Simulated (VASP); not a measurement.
Runs of VASP 6.6.1 on FeRu. The structure is that of space group P-6m2 (No. 187), or close to it. The cells are those of the table. 

```tsv
cell	gap on the mesh (eV)	pressure (GPa)
a = 2.474, b = 2.474, c = 3.810 Å, angles 90.0, 90.0, 120.0°, 2 atoms	none	(a)
a = 2.589, b = 2.589, c = 3.987 Å, angles 90.0, 90.0, 120.0°, 2 atoms	none	-2.2
a = 2.643, b = 2.643, c = 4.070 Å, angles 90.0, 90.0, 120.0°, 2 atoms	none	-20.3
a = 2.412, b = 2.412, c = 3.714 Å, angles 90.0, 90.0, 120.0°, 2 atoms	none	114.7
```

Alike in all rows: task single point; level LDA; potentials or basis VASP PAW LDA potentials, release 64 (Fe_sv, Ru_sv); no spin polarisation; k mesh 12 × 12 × 7; cutoff (eV) 690; smearing fermi-dirac 0.05 eV.

**Question.** Estimate the missing entries.

**Answer.** (a) 61.1.

Caveats: the run has no spin polarisation; the cell stands under pressure (at least some runs); the cell stands under tension (at least some runs); the stress differs along the axes, from 113 to 118 GPa (at least some runs).

A k mesh can miss the band edges, and the runs leave out spin-orbit coupling on Ru.

A gap of «none» marks levels without a gap at the run's occupations.

Cost: 4 timed runs behind this (LDA single point; inputs of 2 atoms) needed 22 to 44 s of wall time each, on one MPI rank of AMD EPYC 9R45 (Zen 5) or Intel Xeon Platinum 8488C (Sapphire Rapids). Launch command: `mpirun -np 1 vasp_std > vasp.out`. The hosts were shared, so the times are rough.
